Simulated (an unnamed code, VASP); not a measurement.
**Two plane-wave programs on InGaTe3**

File INCAR:

```
PREC     = Accurate       # precision mode
ENCUT    = 600            # plane-wave cutoff, eV
EDIFF    = 1E-7           # SCF threshold, eV
ISMEAR   = 0              # smearing method
SIGMA    = 0.1            # smearing width, eV
LREAL    = False          # projectors in reciprocal space
LASPH    = True           # aspherical terms in the spheres
NELM     = 100            # most SCF steps
ALGO     = Normal         # electronic algorithm
ISIF     = 3              # what is computed and relaxed
LWAVE    = False          # write WAVECAR
LCHARG   = False          # write CHGCAR
GGA      = PE             # functional
IBRION   = 2              # ionic algorithm
NSW      = 90             # ionic steps
EDIFFG   = -0.04          # ionic threshold
```

KPOINTS

```
regular mesh
0
Gamma
  4 4 4
```

The input POSCAR:

```
InGaTe3
1.0
    5.2075537800      0.0000000000      0.0000000000
    0.0000000000      5.2075537800      0.0000000000
    0.0000000000      0.0000000000      5.2075537800
In Ga Te
1 1 3
Direct
    0.0000000000      0.0000000000      0.0000000000
    0.5000000000      0.5000000000      0.5000000000
    0.5000000000      0.0000000000      0.0000000000
    0.0000000000      0.5000000000      0.0000000000
    0.0000000000      0.0000000000      0.5000000000
```

Input for the unnamed code:

```yaml
crystal:
  lattice:
    - [5.20755378, 0.0, 0.0]
    - [0.0, 5.20755378, 0.0]
    - [0.0, 0.0, 5.20755378]
  atoms:
    - { symbol: In, position: [0.0, 0.0, 0.0] }
    - { symbol: Ga, position: [0.5, 0.5, 0.5] }
    - { symbol: Te, position: [0.5, 0.0, 0.0] }
    - { symbol: Te, position: [0.0, 0.5, 0.0] }
    - { symbol: Te, position: [0.0, 0.0, 0.5] }
basis:
  ecutwfc: 420
kpoints:
  mp_grid: { grid: [4, 4, 4] }
hamiltonian:
  xc: pbe
scf:
  occupations: { method: gaussian, width: 0.1 }
  lower_state_search: "off"
output:
  forces: true
  stress: true
  eigenvalues: true
relax:
  adjacent_minimum: "off"
  f_tol: 0.04
  max_steps: 70
  cell: { stress_tol: 0.4 }
```

Alike in both runs: task relaxation of cell and atoms; functional PBE; k mesh 4 × 4 × 4; occupations gaussian, width 0.1 eV; no spin polarisation.

|  | VASP | unnamed code |
| --- | --- | --- |
| version | VASP 6.6.1 | unnamed code |
| potentials or method | VASP PAW PBE potentials, release 64 (In_d, Ga_d, Te), cutoff 600 eV | scalar-relativistic, plane waves, PAW |
| valence electrons in the cell | 44 | 74 |

|  | VASP | unnamed code | unnamed code less VASP |
| --- | --- | --- | --- |
| gap on the k mesh at the Fermi level, each at its own relaxed structure (eV) | none | none | - |
| relaxed volume (Å³/atom) | 37.86 | 37.85 | -0.001 |
| relaxed length of the cell vector where the two differ most in proportion (Å) | 5.742 | 5.742 | -0.0001 |

A gap of «none» marks a metal or a gap that the smearing closes. VASP's potentials hold 44 valence electrons a cell and the unnamed code's 74, so a difference there can come from the potentials and not from the codes.

Neither program's run includes spin-orbit coupling. Noted on VASP's run: the volume moved by over 15 %.

How long it took:

|  | unnamed code | VASP |
| --- | --- | --- |
| wall time | 9.4 s | not given |
| run on | 1 thread | 1 core |
| processor | AMD EPYC 9R45 (Zen 5) | Intel Xeon 8259CL |
| launch command | `dft run input.yaml --threads 1 --pin off --max-ram 2560MiB --backend cpu --events-out ev --progress --plain --runs-dir out` | `mpirun -np 1 vasp_std > vasp.out` |

Each run was timed once on a host shared with other jobs, which can slow it. The unnamed code's time covers its whole relaxation, of 5 steps. The unnamed code was a development build. These times show the scale of the cost.
